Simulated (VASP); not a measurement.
Cd4S3, 7 atoms in the cell. The structure is hexagonal, space group P6/mmm (No. 191). Conventional cell: a = 8.487 Å, b = 8.487 Å, c = 4.838 Å, α = 90.00°, β = 90.00°, γ = 120.00°. Cd (site symmetry mmm) has 2 S at 2.45 Å within 3.2 Å. Cd (site symmetry 6/mmm) has 2 S at 2.42 Å within 3.2 Å. Within 3.2 Å of S (site symmetry -6m2) lie 3 Cd at 2.45 Å. S (site symmetry 6/mmm) has 2 Cd at 2.42 Å within 3.2 Å. The cell was generated, and may not be a known phase.

* Program: VASP 6.6.1
* Task: single point
* Functional: PBE
* Potentials or basis: VASP PAW PBE potentials, release 64 (Cd, S)
* Cutoff: 500 eV
* k mesh: 3 × 3 × 4
* Occupations: gaussian, width 0.2 eV
* Spin: no spin polarisation
* Dipole correction: no
* Further INCAR settings: ALGO = Normal; EDIFF = 1e-06; NBANDS = 42

Potentials or basis: VASP PAW PBE potentials, release 64 (Cd, S).

The run is started by

```console
$ cat potpaw_PBE.64/Cd/POTCAR potpaw_PBE.64/S/POTCAR > POTCAR
$ mpirun -np 1 vasp_std > vasp.out
```

Hardware: 1 thread of Intel(R) Xeon(R) Processor (Emerald Rapids) (shared host).

**Question.** Estimate the wall time of this run.

**Answer.** It took 2.8 min on 1 thread of Intel(R) Xeon(R) Processor (Emerald Rapids), on a shared host, peak memory 0.39 GiB. Counts: scf iterations 16, k points 9.
